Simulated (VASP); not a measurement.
CaF2, 3 atoms in the cell. The structure is tetragonal, space group P4/mmm (No. 123). The conventional cell has a = 3.750 Å, b = 3.750 Å, c = 3.023 Å, α = 90.00°, β = 90.00°, γ = 90.00°. Ca (site symmetry 4/mmm) has 8 F at 2.41 Å and 2 Ca at 3.02 Å within 3.2 Å. F (site symmetry mmm) has 4 Ca at 2.41 Å and 6 F at 2.65 to 3.02 Å within 3.2 Å. 

- Program: VASP 6.6.1
- Task: single point
- Functional: PBE
- Potentials or basis: VASP PAW PBE potentials, release 64 (Ca_sv, F)
- Cutoff: 600 eV
- k mesh: 4 × 4 × 6
- Occupations: gaussian, width 0.1 eV
- Spin: no spin polarisation
- Dipole correction: no
- Charge: -1
- Further INCAR settings: ALGO = Normal; EDIFF = 1e-06; NBANDS = 19; NELECT = 25.0

Potentials or basis: VASP PAW PBE potentials, release 64 (Ca_sv, F).

Run with:

```bash
$ cat potpaw_PBE.64/Ca_sv/POTCAR potpaw_PBE.64/F/POTCAR > POTCAR
$ mpirun -np 1 vasp_std > vasp.out
```

Hardware: 1 thread of Intel Xeon 6975P-C (shared host).

**Question.** Estimate the wall time of this run.

**Answer.** It took 18 s on 1 thread of Intel Xeon 6975P-C (shared host), peak memory 0.16 GiB. Counts: scf iterations 13, k points 24.
